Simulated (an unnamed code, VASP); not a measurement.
Two plane-wave programs on Pt

Contents of INCAR:

```
SYSTEM = Pt
PREC     = Accurate       ! precision mode
ENCUT    = 520            ! plane-wave cutoff, eV
EDIFF    = 1E-6           ! SCF threshold, eV
ISMEAR   = -1             ! smearing method
SIGMA    = 0.1            ! smearing width, eV
LREAL    = .FALSE.        ! projectors in reciprocal space
LASPH    = .TRUE.         ! aspherical terms in the spheres
NELM     = 80             ! most SCF steps
ALGO     = Normal         ! electronic algorithm
ISIF     = 2              ! what is computed and relaxed
LWAVE    = .FALSE.        ! write WAVECAR
LCHARG   = .FALSE.        ! write CHGCAR
GGA      = CA             ! functional
NBANDS   = 17             ! bands
```

Contents of KPOINTS:

```
Automatic mesh
0
G
  11 11 11
  0 0 0
```

POSCAR

```
Pt
1.0
    0.0000000000      2.7067953999      2.7067953999
    2.7067953999      0.0000000000      2.7067953999
    2.7067953999      2.7067953999      0.0000000000
Pt
2
Direct
    0.1250000000      0.1250000000      0.1250000000
    0.8750000000      0.8750000000      0.8750000000
```

Input for the unnamed code:

```yaml
crystal:
  lattice:
    - [0.0, 2.7067953999, 2.7067953999]
    - [2.7067953999, 0.0, 2.7067953999]
    - [2.7067953999, 2.7067953999, 0.0]
  atoms:
    - { symbol: Pt, position: [0.125, 0.125, 0.125] }
    - { symbol: Pt, position: [0.875, 0.875, 0.875] }
hamiltonian:
  xc: lda
  pseudopotentials:
    kind: paw
    paw:
      Pt: "pseudopotentials/Pt.paw"
basis:
  ecutwfc: 420
  fft_grid_basis: typed
kpoints:
  mp_grid: { grid: [11, 11, 11], shift: [0, 0, 0] }
magnetization:
  spin_polarized: false
scf:
  occupations: { method: fermi_dirac, width: 0.1 }
  lower_state_search: "off"
output:
  stress: true
```

Alike in both runs: task single point; functional LDA; k mesh 11 × 11 × 11; occupations fermi-dirac, width 0.1 eV; no spin polarisation.

```csv
,VASP,unnamed code
version,VASP 6.6.1,unnamed code
potentials or method,"VASP PAW LDA potentials, release 64 (Pt), cutoff 520 eV","plane waves (420 eV) with PAW, scalar-relativistic"
valence electrons in the cell,20,36
```

|  | VASP | unnamed code | unnamed code less VASP |
| --- | --- | --- | --- |
| pressure (GPa) | 25.7 | 26.1 | +0.43 |

LDA's correlation is that of Perdew and Zunger in VASP and of Perdew and Wang (1992) in the unnamed code. VASP's potentials hold 20 valence electrons a cell and the unnamed code's 36, so a difference there can come from the potentials and not from the codes.

Spin-orbit coupling is off throughout.
